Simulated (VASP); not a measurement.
# In2Bi (P6_3/mmc) in VASP: single point with LDA

Aim: the single point of In2Bi with LDA.

Program: VASP 6.6.1. These are calculated values, not measurements. Logs are shortened: lines on timing, memory, paths and dates and some standing lists are left out, and cuts for length are marked.

**1. The cell of the first run**

It takes space group P6_3/mmc (No. 194, hexagonal). Conventional cell: a = 5.275 Å, b = 5.275 Å, c = 6.620 Å, α = 90.00°, β = 90.00°, γ = 120.00°. In (site symmetry -3m) has 8 In at 3.31 to 3.47 Å and 6 Bi at 3.47 Å within 4.4 Å. In (site symmetry -6m2) has 5 Bi at 3.05 to 3.31 Å and 6 In at 3.47 Å within 4.0 Å. Within 4.0 Å of Bi (site symmetry -6m2) lie 11 In at 3.05 to 3.47 Å.

**2. Single point, LDA**

INCAR

```
  PREC = Accurate
  ENCUT = 500
  EDIFF = 1E-6
  ISMEAR = 1
  SIGMA = 0.1
  LREAL = F
  LASPH = T
  NELM = 120
  ALGO = Normal
  ISIF = 2
  LWAVE = F
  LCHARG = F
  NBANDS = 50
  GGA_COMPAT = F
```

KPOINTS

```
Automatic mesh
0
Gamma
  6 6 4
```

POSCAR

```
In2Bi
1.0
    5.2745105555      0.0000000000      0.0000000000
   -2.6372552778      4.5678601336      0.0000000000
    0.0000000000      0.0000000000      6.6200168093
In Bi
4 2
Direct
    0.0000000000      0.0000000000      0.0000000000
    0.0000000000      0.0000000000      0.5000000000
    0.3333333333      0.6666666667      0.7500000000
    0.6666666667      0.3333333333      0.2500000000
    0.3333333333      0.6666666667      0.2500000000
    0.6666666667      0.3333333333      0.7500000000
```

Potentials or basis: VASP PAW LDA potentials, release 64 (In_d, Bi_d).

The run is started by

```bash
> cat potpaw_LDA.64/In_d/POTCAR potpaw_LDA.64/Bi_d/POTCAR > POTCAR
> mpirun -np 1 vasp_std > vasp.out
```

OUTCAR:

```text
PREC = Accurate
   ENCUT = 500
   EDIFF = 1E-6
   ISMEAR = 1
   LREAL = F
   LASPH = T
   NELM = 120
   ISIF = 2

 ion  position               nearest neighbor table
   1  0.000  0.000  0.000-   2 3.31   2 3.31   4 3.47   5 3.47   6 3.47   3 3.47   4 3.47   6 3.47
                             3 3.47   5 3.47   4 3.47   6 3.47   3 3.47   5 3.47
   2  0.000  0.000  0.500-   1 3.31   1 3.31   4 3.47   5 3.47   6 3.47   3 3.47   4 3.47   6 3.47
                             3 3.47   5 3.47   4 3.47   6 3.47   3 3.47   5 3.47
   3  0.333  0.667  0.750-   6 3.05   6 3.05   6 3.05   5 3.31   5 3.31   1 3.47   2 3.47   2 3.47
                             1 3.47   2 3.47   1 3.47
   4  0.667  0.333  0.250-   5 3.05   5 3.05   5 3.05   6 3.31   6 3.31   1 3.47   2 3.47   1 3.47
                             2 3.47   1 3.47   2 3.47
   5  0.333  0.667  0.250-   4 3.05   4 3.05   4 3.05   3 3.31   3 3.31   1 3.47   2 3.47   2 3.47
                             1 3.47   2 3.47   1 3.47
   6  0.667  0.333  0.750-   3 3.05   3 3.05   3 3.05   4 3.31   4 3.31   1 3.47   2 3.47   1 3.47
                             2 3.47   1 3.47   2 3.47

  LATTYP: Found a hexagonal cell.
 ALAT       =     5.2745105555
 C/A-ratio  =     1.2550959449

  Lattice vectors:

 A1 = (   5.2745105555,   0.0000000000,   0.0000000000)
 A2 = (  -2.6372552778,   4.5678601336,   0.0000000000)
 A3 = (   0.0000000000,   0.0000000000,   6.6200168093)

Analysis of symmetry for initial positions (statically):
=====================================================================
 Subroutine PRICEL returns:
 Original cell was already a primitive cell.

 Routine SETGRP: Setting up the symmetry group for a
 hexagonal supercell.

 Subroutine GETGRP returns: Found 24 space group operations
 (whereof 12 operations were pure point group operations)
 out of a pool of 24 trial point group operations.

The static configuration has the point symmetry D_3d.
 The point group associated with its full space group is D_6h.

Analysis of symmetry for dynamics (positions and initial velocities):
=====================================================================
 Subroutine PRICEL returns:
 Original cell was already a primitive cell.

 Routine SETGRP: Setting up the symmetry group for a
 hexagonal supercell.

 Subroutine GETGRP returns: Found 24 space group operations
 (whereof 12 operations were pure point group operations)
 out of a pool of 24 trial point group operations.

The dynamic configuration has the point symmetry D_3d.
 The point group associated with its full space group is D_6h.

 Subroutine INISYM returns: Found 24 space group operations
 (whereof 12 operations are pure point group operations),
 and found     1 'primitive' translations

[... 104 lines left out ...]
   ISIF   =      2    stress and relaxation
   ISYM   =      2    0-nonsym 1-usesym 2-fastsym
   POTIM  = 0.5000    time-step for ionic-motion
   TEBEG  =    0.0;   TEEND  =   0.0 temperature during run
   PSTRESS=    0.0 pullay stress
   NELECT =      82.0000    total number of electrons
   NUPDOWN=      -1.0000    fix difference up-down
   EMIN   =  10.00;   EMAX   =-10.00  energy-range for DOS
   EFERMI =   0.00;   METHOD = LEGACY
   ISMEAR =     1;   SIGMA  =   0.10  broadening in eV -4-tet -1-fermi 0-gaus
   EFERMI_NEDOS =   21; number of points for ismear=-14 and -15
   IALGO  =     38    algorithm
   IMIX   =      4    mixing-type and parameters
     AMIX     =   0.40;   BMIX     =  1.00
     AMIX_MAG =   1.60;   BMIX_MAG =  1.00
  volume/ion in A,a.u.               =      26.58       179.39
  Fermi-wavevector in a.u.,A,eV,Ry     =   1.311479  2.478336 23.401720  1.719978
  Thomas-Fermi vector in A             =   2.441938
   LORBIT       =      0    0 simple, 1 ext, 2 COOP (PROOUT), +10 PAW based schemes
   GGA     = CA    functional components
   LHFCALC =     F    Hartree Fock is set to
   AEXX    =    0.0000 exact exchange contribution
   IVDW    =     0    specifies the selected vdW correction
   LEPSILON=     F    determine dielectric tensor
   LRPA    =     F    only Hartree local field effects (RPA)
 non-spin polarized calculation
 Methfessel and Paxton  Order N= 1 SIGMA  =   0.10
  energy-cutoff  :      500.00
  volume of cell :      159.50
 maximum number of plane-waves:      4081
 NGX is ok and might be reduce to    40

 number of electron      81.9999974 magnetization

 Free energy of the ion-electron system (eV)
  ---------------------------------------------------
  ext. energy  EPLUGINS =         0.00000000
  ---------------------------------------------------
  free energy    TOTEN  =       -21.83524142 eV

  energy without entropy =      -21.83527115  energy(sigma->0) =      -21.83525133

 E-fermi :   7.9158     XC(G=0): -10.7264

 val. band max:        7.8663103016   @ k =   0.3333   0.0000   0.2500
 cond. band min:       7.9595460680   @ k =   0.3333   0.1667   0.0000
 fundamental gap:      0.0932357664
 Fermi energy:         7.9157580140

 k-point     1 :       0.0000    0.0000    0.0000
  band No.  band energies     occupation
      1     -14.7980      2.00000
      2     -14.7980      2.00000
      3     -14.7976      2.00000
      4     -14.7976      2.00000
      5     -14.7493      2.00000
      6     -14.7487      2.00000
[... 1102 lines left out ...]
     49      13.7565      0.00000
     50      13.7568      0.00000

------------------------ aborting loop because EDIFF is reached ----------------------------------------

  FORCE on cell =-STRESS in cart. coord.  units (eV):
  Direction    XX          YY          ZZ          XY          YZ          ZX
  --------------------------------------------------------------------------------------
  -------------------------------------------------------------------------------------
  Total        1.2349636      1.2349636      0.9574365     -0.0000000      0.0000000     -0.0000000
  in kB       12.4053972     12.4053972      9.6175953     -0.0000000      0.0000000     -0.0000000
  external PRESSURE =      11.4761299 kB  Pullay stress =       0.0000000 kB

 VOLUME and BASIS-vectors are now :
 -----------------------------------------------------------------------------
  energy-cutoff  :      500.00
  volume of cell :      159.50
      direct lattice vectors                 reciprocal lattice vectors
     5.274510556  0.000000000  0.000000000     0.189591051  0.109460444  0.000000000
    -2.637255278  4.567860134  0.000000000     0.000000000  0.218920889  0.000000000
     0.000000000  0.000000000  6.620016809     0.000000000  0.000000000  0.151057018

 POSITION                                       TOTAL-FORCE (eV/Angst)
 -----------------------------------------------------------------------------------
      0.00000      0.00000      0.00000         0.000000     -0.000000      0.000000
      0.00000      0.00000      3.31001         0.000000     -0.000000      0.000000
     -0.00000      3.04524      4.96501         0.000000     -0.000000      0.000000
      2.63726      1.52262      1.65500        -0.000000      0.000000      0.000000
     -0.00000      3.04524      1.65500        -0.000000     -0.000000      0.000000
      2.63726      1.52262      4.96501         0.000000      0.000000      0.000000
 -----------------------------------------------------------------------------------
    total drift:                               -0.000000      0.000000     -0.000000

  FREE ENERGIE OF THE ION-ELECTRON SYSTEM (eV)
  ---------------------------------------------------
  free  energy   TOTEN  =       -21.8352414250 eV

  energy  without entropy=      -21.8352711536  energy(sigma->0) =      -21.83525133
```

stdout:

```text
POSCAR found type information on POSCAR InBi
 POSCAR found :  2 types and       6 ions
 scaLAPACK will be used
 LDA part: xc-table for (Slater(with rela. corr.)+CA(PZ))
 , standard interpolation
 POSCAR, INCAR and KPOINTS ok, starting setup
 FFT: planning ... GRIDC
 FFT: planning ... GRID_SOFT
 FFT: planning ... GRID
 WAVECAR not read
 entering main loop
```

It took 2.4 min on 1 thread of Intel Xeon 8481C, shared host; peak memory 0.28 GiB.

What came out:

```
Free energy            : -21.8352 eV
Pressure               : 1.1 GPa
Band gap on the k mesh : zero (bands 41 and 42 overlap by 1.93 eV)
```

Caveat: spin-orbit coupling is left out, which moves the levels of the heavy elements.

The gap in the log of VASP goes by the Fermi energy; the results here count the filled bands.